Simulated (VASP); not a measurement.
# PbO (P4/nmm) in VASP: single point with PBEsol

Aim: the single point of PbO with PBEsol.

All numbers are computed with VASP 6.6.1; they aren't measurements. Logs are shortened: lines on timing, memory, paths and dates and some standing lists are left out, and cuts for length are marked.

## (1) The cell of the first run

The structure is tetragonal, space group P4/nmm (No. 129). Conventional cell: a = 3.978 Å, b = 3.978 Å, c = 5.013 Å, α = 90.00°, β = 90.00°, γ = 90.00°. Pb (site symmetry 4mm) has 4 O at 2.32 Å within 3.1 Å. O (site symmetry -4m2) has 4 Pb at 2.32 Å and 4 O at 2.81 Å within 3.1 Å.

## (2) Single point, PBEsol, non-collinear spin, zero start, spin-orbit coupling

Contents of INCAR:

```
PREC = Accurate
ENCUT = 520
EDIFF = 1E-7
ISMEAR = 0
SIGMA = 0.05
LREAL = F
LASPH = T
NELM = 150
ALGO = Normal
ISIF = 2
LWAVE = F
LCHARG = F
MAGMOM = 0 0 0 0 0 0 0 0 0 0 0 0
LORBIT = 11
LSORBIT = T
GGA_COMPAT = F
LORBMOM = T
GGA = PS
NBANDS = 54
```

Contents of KPOINTS:

```
regular mesh
0
Gamma
  6 6 4
```

Contents of POSCAR:

```
PbO
1.0
    3.9780804971      0.0000000000      0.0000000000
    0.0000000000      3.9780804971      0.0000000000
    0.0000000000      0.0000000000      5.0127125567
Pb O
2 2
Direct
    0.5000000000      0.0000000000      0.2368000000
    0.0000000000      0.5000000000      0.7632000000
    0.0000000000      0.0000000000      0.0000000000
    0.5000000000      0.5000000000      0.0000000000
```

Potentials or basis: VASP PAW PBE potentials, release 64 (Pb_d, O).

Command:

```
> cat potpaw_PBE.64/Pb_d/POTCAR potpaw_PBE.64/O/POTCAR > POTCAR
> mpirun -np 1 vasp_ncl > vasp.out
```

OUTCAR:

```text
PREC = Accurate
   ENCUT = 520
   EDIFF = 1E-7
   ISMEAR = 0
   LREAL = F
   LASPH = T
   NELM = 150
   ISIF = 2
   LORBIT = 11
   LSORBIT = T
   GGA = PS

 ion  position               nearest neighbor table
   1  0.500  0.000  0.237-   3 2.32   4 2.32   4 2.32   3 2.32   2 3.68   2 3.68   2 3.68   2 3.68
                             2 3.86   2 3.86   2 3.86   2 3.86
   2  0.000  0.500  0.763-   3 2.32   4 2.32   3 2.32   4 2.32   1 3.68   1 3.68   1 3.68   1 3.68
                             1 3.86   1 3.86   1 3.86   1 3.86
   3  0.000  0.000  0.000-   1 2.32   2 2.32   2 2.32   1 2.32
   4  0.500  0.500  0.000-   1 2.32   2 2.32   1 2.32   2 2.32

  LATTYP: Found a simple tetragonal cell.
 ALAT       =     3.9780804971
 C/A-ratio  =     1.2600832387

  Lattice vectors:

 A1 = (   3.9780804971,   0.0000000000,   0.0000000000)
 A2 = (   0.0000000000,   3.9780804971,   0.0000000000)
 A3 = (   0.0000000000,   0.0000000000,   5.0127125567)

Analysis of symmetry for initial positions (statically):
=====================================================================
 Subroutine PRICEL returns:
 Original cell was already a primitive cell.

 Routine SETGRP: Setting up the symmetry group for a
 simple tetragonal supercell.

 Subroutine GETGRP returns: Found 16 space group operations
 (whereof  8 operations were pure point group operations)
 out of a pool of 16 trial point group operations.

The static configuration has the point symmetry D_2d.
 The point group associated with its full space group is D_4h.

Analysis of symmetry for dynamics (positions and initial velocities):
=====================================================================
 Subroutine PRICEL returns:
 Original cell was already a primitive cell.

 Routine SETGRP: Setting up the symmetry group for a
 simple tetragonal supercell.

 Subroutine GETGRP returns: Found 16 space group operations
 (whereof  8 operations were pure point group operations)
 out of a pool of 16 trial point group operations.

The dynamic configuration has the point symmetry D_2d.
 The point group associated with its full space group is D_4h.

Analysis of structural, dynamic, and magnetic symmetry:
=====================================================================
 Subroutine PRICEL returns:
 Original cell was already a primitive cell.

 Routine SETGRP: Setting up the symmetry group for a
 simple tetragonal supercell.

 Subroutine GETGRP returns: Found 16 space group operations
 (whereof  8 operations were pure point group operations)
 out of a pool of 16 trial point group operations.

The overall configuration has the point symmetry D_2d.
 The point group associated with its full space group is D_4h.

 Subroutine INISYM returns: Found 16 space group operations
 (whereof  8 operations are pure point group operations),
 and found     1 'primitive' translations

----------------------------------------------------------------------------------------

                                     Primitive cell

  volume of cell :      79.3268

  direct lattice vectors                    reciprocal lattice vectors
     3.978080497  0.000000000  0.000000000     0.251377518  0.000000000  0.000000000
     0.000000000  3.978080497  0.000000000     0.000000000  0.251377518  0.000000000
     0.000000000  0.000000000  5.012712557     0.000000000  0.000000000  0.199492787

  length of vectors
     3.978080497  3.978080497  5.012712557     0.251377518  0.251377518  0.199492787

  position of ions in fractional coordinates (direct lattice)
     0.500000000  0.000000000  0.236800000
     0.000000000  0.500000000  0.763200000
     0.000000000  0.000000000  0.000000000
     0.500000000  0.500000000  0.000000000

  ion indices of the primitive-cell ions
   primitive index   ion index
                 1           1
                 2           2
                 3           3
                 4           4

----------------------------------------------------------------------------------------

 KPOINTS: regular mesh

Automatic generation of k-mesh.
 Grid dimensions read from file:
 generate k-points for:    6    6    4
[... 115 lines left out ...]

  energy without entropy =      -23.62971990  energy(sigma->0) =      -23.62971990

 E-fermi :   5.2262     XC(G=0): -10.0826

 val. band max:        4.9378811877   @ k =   0.0000   0.0000   0.0000
 cond. band min:       6.0858135471   @ k =   0.5000   0.5000   0.0000
 fundamental gap:      1.1479323594
 Fermi energy:         5.2261786812

 k-point     1 :       0.0000    0.0000    0.0000
  band No.  band energies     occupation
      1     -13.4404      1.00000
      2     -13.4404      1.00000
      3     -13.1453      1.00000
      4     -13.1453      1.00000
      5     -12.3510      1.00000
      6     -12.3510      1.00000
[... 1309 lines left out ...]
     51      12.5495      0.00000
     52      12.5495      0.00000

 [... further k-points ...]

 [bands above 52 left out]

------------------------ aborting loop because EDIFF is reached ----------------------------------------

  FORCE on cell =-STRESS in cart. coord.  units (eV):
  Direction    XX          YY          ZZ          XY          YZ          ZX
  --------------------------------------------------------------------------------------
  -------------------------------------------------------------------------------------
  Total        0.1687979      0.1687979      0.2059559      0.0000000     -0.0000000      0.0000000
  in kB        3.4092414      3.4092414      4.1597282      0.0000000     -0.0000000      0.0000000
  external PRESSURE =       3.6594037 kB  Pullay stress =       0.0000000 kB

 VOLUME and BASIS-vectors are now :
 -----------------------------------------------------------------------------
  energy-cutoff  :      520.00
  volume of cell :       79.33
      direct lattice vectors                 reciprocal lattice vectors
     3.978080497  0.000000000  0.000000000     0.251377518  0.000000000  0.000000000
     0.000000000  3.978080497  0.000000000     0.000000000  0.251377518  0.000000000
     0.000000000  0.000000000  5.012712557     0.000000000  0.000000000  0.199492787

 POSITION                                       TOTAL-FORCE (eV/Angst)
 -----------------------------------------------------------------------------------
      1.98904      0.00000      1.18701         0.000000     -0.000000      0.052411
      0.00000      1.98904      3.82570         0.000000     -0.000000     -0.052411
      0.00000      0.00000      0.00000         0.000000      0.000000     -0.000000
      1.98904      1.98904      0.00000         0.000000     -0.000000     -0.000000
 -----------------------------------------------------------------------------------
    total drift:                                0.000000      0.000000     -0.000000

  FREE ENERGIE OF THE ION-ELECTRON SYSTEM (eV)
  ---------------------------------------------------
  free  energy   TOTEN  =       -23.6297199027 eV

  energy  without entropy=      -23.6297199027  energy(sigma->0) =      -23.62971990

 orbital moment (x)

 # of ion     p       d       tot
 ----------------------------------------
  1         0.000   0.000   0.000
  2         0.000  -0.000  -0.000
  3         0.000   0.000   0.000
  4         0.000   0.000   0.000
 ----------------------------------------
            0.000   0.000   0.000

 orbital moment (y)

 # of ion     p       d       tot
 ----------------------------------------
  1        -0.000  -0.000  -0.000
  2        -0.000  -0.000  -0.000
  3        -0.000   0.000  -0.000
  4        -0.000   0.000  -0.000
 ----------------------------------------
           -0.000  -0.000  -0.000

 orbital moment (z)

 # of ion     p       d       tot
 ----------------------------------------
  1         0.000  -0.000  -0.000
  2         0.000  -0.000  -0.000
  3         0.000   0.000   0.000
  4         0.000   0.000   0.000
 ----------------------------------------
            0.000  -0.000  -0.000

 Spin-Orbit-Coupling matrix elements

 Ion:    1  E_soc:     -0.7824667
 l=   1
     0.0000000    -0.0674841    -0.0565019
    -0.0674841     0.0000000    -0.0674841
    -0.0565019    -0.0674841     0.0000000
 l=   2
     0.0000000    -0.0134152     0.0000000    -0.0134152    -0.0526003
    -0.0134152     0.0000000    -0.0405403    -0.0129628    -0.0131446
     0.0000000    -0.0405403     0.0000000    -0.0405403     0.0000000
    -0.0134152    -0.0129628    -0.0405403     0.0000000    -0.0131446
    -0.0526003    -0.0131446     0.0000000    -0.0131446     0.0000000
 l=   3
     0.0000000     0.0000000     0.0000000     0.0000000     0.0000000     0.0000000     0.0000000
     0.0000000     0.0000000     0.0000000     0.0000000     0.0000000     0.0000000     0.0000000
     0.0000000     0.0000000     0.0000000     0.0000000     0.0000000     0.0000000     0.0000000
     0.0000000     0.0000000     0.0000000     0.0000000     0.0000000     0.0000000     0.0000000
[... 49 lines left out ...]
 l=   2
     0.0000000     0.0000000     0.0000000     0.0000000     0.0000000
     0.0000000     0.0000000     0.0000000     0.0000000     0.0000000
     0.0000000     0.0000000     0.0000000     0.0000000     0.0000000
     0.0000000     0.0000000     0.0000000     0.0000000     0.0000000
     0.0000000     0.0000000     0.0000000     0.0000000     0.0000000
 l=   3
     0.0000000     0.0000000     0.0000000     0.0000000     0.0000000     0.0000000     0.0000000
     0.0000000     0.0000000     0.0000000     0.0000000     0.0000000     0.0000000     0.0000000
     0.0000000     0.0000000     0.0000000     0.0000000     0.0000000     0.0000000     0.0000000
     0.0000000     0.0000000     0.0000000     0.0000000     0.0000000     0.0000000     0.0000000
     0.0000000     0.0000000     0.0000000     0.0000000     0.0000000     0.0000000     0.0000000
     0.0000000     0.0000000     0.0000000     0.0000000     0.0000000     0.0000000     0.0000000
     0.0000000     0.0000000     0.0000000     0.0000000     0.0000000     0.0000000     0.0000000

 total charge

# of ion       s       p       d       tot
------------------------------------------
    1        1.361   0.644   9.880  11.886
    2        1.361   0.644   9.880  11.886
    3        1.576   3.367   0.000   4.943
    4        1.576   3.367   0.000   4.943
--------------------------------------------------
tot          5.875   8.023  19.760  33.658

 magnetization (x)

# of ion       s       p       d       tot
------------------------------------------
    1        0.000   0.000   0.000   0.000
    2        0.000   0.000   0.000   0.000
    3        0.000   0.000   0.000   0.000
    4        0.000  -0.000   0.000  -0.000
--------------------------------------------------
tot          0.000   0.000   0.000   0.000

 magnetization (y)

# of ion       s       p       d       tot
------------------------------------------
    1        0.000   0.000  -0.000   0.000
    2        0.000   0.000  -0.000  -0.000
    3        0.000   0.000   0.000   0.000
    4        0.000   0.000   0.000   0.000
--------------------------------------------------
tot          0.000   0.000  -0.000  -0.000

 magnetization (z)

# of ion       s       p       d       tot
------------------------------------------
    1        0.000   0.000   0.000   0.000
    2        0.000   0.000   0.000   0.000
    3       -0.000   0.000   0.000   0.000
    4       -0.000   0.000   0.000   0.000
--------------------------------------------------
tot         -0.000   0.000   0.000   0.000
```

It took 6.6 min on 1 thread of Intel Xeon 8481C, shared host; peak memory 0.44 GiB.

Results:

| Quantity | Value |
| --- | --- |
| Free energy | -23.6297 eV |
| Pressure | 0.4 GPa |
| Largest force | 0.052 eV/Å |
| Net moment | 0.00 μB per cell |
| Valence electrons inside the program's atomic spheres | Pb 11.89; O 4.94 |

Forces on the atoms (eV/Å):
```
Pb   0.000  0.000  0.052
Pb   0.000  0.000 -0.052
O    0.000  0.000  0.000
O    0.000  0.000  0.000
```

Moments on the atoms (μB; x, y, z):
```
Pb  0.00 0.00 0.00
Pb  0.00 0.00 0.00
O   0.00 0.00 0.00
O   0.00 0.00 0.00
```

Caveat: the PAW data sets were made with another functional, which shifts forces and pressure a little.
